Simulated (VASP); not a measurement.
A run of VASP 6.6.1 is set up as follows.

INCAR

```
PREC = Accurate
ENCUT = 500
EDIFF = 1E-7
ISMEAR = 0
SIGMA = 0.1
LREAL = F
LASPH = T
NELM = 120
ALGO = Normal
ISIF = 3
LWAVE = F
LCHARG = F
GGA = CA
IBRION = 2
NSW = 100
EDIFFG = -0.002
GGA_COMPAT = F
NELMIN = 4
```

The input KPOINTS:

```
regular mesh
0
Gamma
  16 16 16
```

File POSCAR:

```
Ag
1.0
    0.0000000000      2.0045748295      2.0045748295
    2.0045748295      0.0000000000      2.0045748295
    2.0045748295      2.0045748295      0.0000000000
Ag
1
Direct
    0.0000000000      0.0000000000      0.0000000000
```

Potentials or basis: VASP PAW LDA potentials, release 64 (Ag).

Command:

```console
$ cat potpaw_LDA.64/Ag/POTCAR > POTCAR
$ mpirun -np 1 vasp_std > vasp.out
```

Predict the space group after relaxing (to 0.1 Å).

Fm-3m (No. 225).

Estimate the band gap on the k mesh.

zero (an odd number of electrons rules out a gap without spin polarisation).

Final structure:
```
Ag
1.0
     0.00000    2.00161    2.00161
     2.00161    0.00000    2.00161
     2.00161    2.00161    0.00000
Ag
1
Direct
  0.00000 0.00000 0.00000
```

LDA usually gives volumes a few per cent too small. Zero-point motion and thermal expansion aren't in these numbers.

Time and hardware: the LDA cell relaxation behind this needed 18 s of wall time on one MPI rank of Intel Xeon 8481C. The host was shared, so the time is rough.
